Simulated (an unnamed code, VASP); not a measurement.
Two plane-wave programs on Cd7S

```
Cd S
1.0
     6.96515    0.00000    0.00000
    -3.48258    6.03200    0.00000
     0.00000    0.00000    5.55171
Cd S
7 1
Direct
  0.49963 0.99926 0.00000
  0.49963 0.50037 0.00000
  0.00074 0.50037 0.00000
  0.33925 0.16963 0.50000
  0.83037 0.16963 0.50000
  0.83037 0.66075 0.50000
  0.33333 0.66667 0.50000
  0.00000 0.00000 0.00000
```

Change from the starting cell: species swapped into the Mg7Sn type (P-6m2, No. 187).

Alike in both runs: task relaxation of cell and atoms; functional PBE; k mesh 3 × 3 × 3; occupations gaussian, width 0.2 eV; no spin polarisation.

```csv
,VASP,unnamed code
version,VASP 6.6.1,unnamed code
potentials or method,"VASP PAW PBE potentials, release 64 (Cd, S), cutoff 600 eV","scalar-relativistic, plane waves, PAW"
valence electrons in the cell,90,146
```

```tsv
	VASP	unnamed code	unnamed code less VASP
gap on the k mesh at the Fermi level, each at its own relaxed structure (eV)	none	none	-
relaxed volume (Å³/atom)	22.70	22.67	-0.024
relaxed cell length with the largest relative difference (Å)	5.876	5.897	+0.0209
```

A gap of «none» marks a metal or a gap that the smearing closes. VASP's potentials hold 90 valence electrons a cell and the unnamed code's 146, so a difference there can come from the potentials and not from the codes.

The k mesh is coarse, so the values compare programs but aren't converged. Noted on VASP's run: the volume moved by over 15 %.

Time and hardware:

|  | VASP | unnamed code |
| --- | --- | --- |
| wall time | not given | 191 s |
| run on | 1 core | 1 thread |
| processor | Intel Xeon 6975P-C (Granite Rapids) | AMD EPYC (Zen 3) |
| launch command | `mpirun -np 1 vasp_std > vasp.out` | `dft run input.yaml --threads 1 --pin off --max-ram 2560MiB --backend cpu --events-out ev --progress --plain --runs-dir out` |

Each run was timed once on a host shared with other jobs, which can slow it. The unnamed code's time covers its whole relaxation, of 8 steps. The unnamed code was a development build.
